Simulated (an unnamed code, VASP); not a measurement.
**Two plane-wave programs on H4CO**

Contents of POSCAR:

```
H4CO
1.0
   12.7722774153      0.0000000000      0.0000000000
    0.0000000000     13.2722774153      0.0000000000
    0.0000000000      0.0000000000     13.7722774153
O C H
1 1 4
Direct
    0.5855749400      0.4961883600      0.4806106600
    0.4751599300      0.4999257200      0.4959720400
    0.6188594100      0.5357746000      0.5310367600
    0.4522440900      0.4670959500      0.5664217500
    0.4392003700      0.4550372600      0.4380507000
    0.4441355500      0.5773431000      0.4913742300
```

File INCAR.step1:

```
SYSTEM = H4CO
ALGO = Normal
EDIFF = 1E-5
ENCUT = 580
GGA = PE
GGA_COMPAT = .FALSE.
ISMEAR = 0
LASPH = .TRUE.
LCHARG = .FALSE.
LREAL = .FALSE.
LWAVE = .TRUE.
NBANDS = 16
NELM = 120
NELMDL = -8
PREC = Accurate
SIGMA = 0.005
```

File INCAR.step2:

```
SYSTEM = H4CO
ALGO = Normal
EDIFF = 1E-6
ENCUT = 580
GGA_COMPAT = .FALSE.
ISIF = 2
ISMEAR = 0
ISTART = 1
LASPH = .TRUE.
LCHARG = .TRUE.
LELF = .TRUE.
LMIXTAU = .TRUE.
LREAL = .FALSE.
LVHAR = .TRUE.
LWAVE = .FALSE.
METAGGA = R2SCAN
NBANDS = 16
NELM = 120
PREC = Accurate
SIGMA = 0.005
```

The input KPOINTS:

```
k-points
0
G
  1 1 1
  0 0 0
```

Input for the unnamed code:

```yaml
crystal:
  lattice:
    - [12.7722774153, 0.0, 0.0]
    - [0.0, 13.2722774153, 0.0]
    - [0.0, 0.0, 13.7722774153]
  atoms:
    - { symbol: O, position: [0.58557494, 0.49618836, 0.48061066] }
    - { symbol: C, position: [0.47515993, 0.49992572, 0.49597204] }
    - { symbol: H, position: [0.61885941, 0.5357746, 0.53103676] }
    - { symbol: H, position: [0.45224409, 0.46709595, 0.56642175] }
    - { symbol: H, position: [0.43920037, 0.45503726, 0.4380507] }
    - { symbol: H, position: [0.44413555, 0.5773431, 0.49137423] }
hamiltonian:
  xc: r2scan
kpoints:
  mp_grid: { grid: [1, 1, 1] }
scf:
  occupations: { method: gaussian, width: 0.005 }
  max_iter: 140
  lower_state_search: "off"
output:
  forces: true
```

Alike in both runs: task single point; functional r2SCAN; k mesh 1 × 1 × 1; occupations gaussian, width 0.005 eV; no spin polarisation.

|  | VASP | unnamed code |
| --- | --- | --- |
| version | VASP 6.6.1 | unnamed code |
| potentials or method | VASP PAW PBE potentials, release 64 (O, C, H) | scalar-relativistic, plane waves, PAW |
| plane-wave cutoff (eV) | 580 | 500 |
| valence electrons in the cell | 14 | 14 |

```tsv
	VASP	unnamed code	unnamed code less VASP
rms of the force components (eV/Å)	0.145	0.190	+0.0453
```

VASP's potentials were made for PBE, not for r2SCAN. Atom by atom the forces differ by 0.071 eV/Å (rms over components).

Cost of the runs:

- unnamed code: 15 s of wall time on 1 NVIDIA H100 GPU, with 2 threads of an AMD EPYC 7R13 (Zen 3).

Each time is that of a single run on a shared host, so it is rough. A run may also have computed things that aren't shown. The unnamed code was a development build. These times show the scale of the cost.
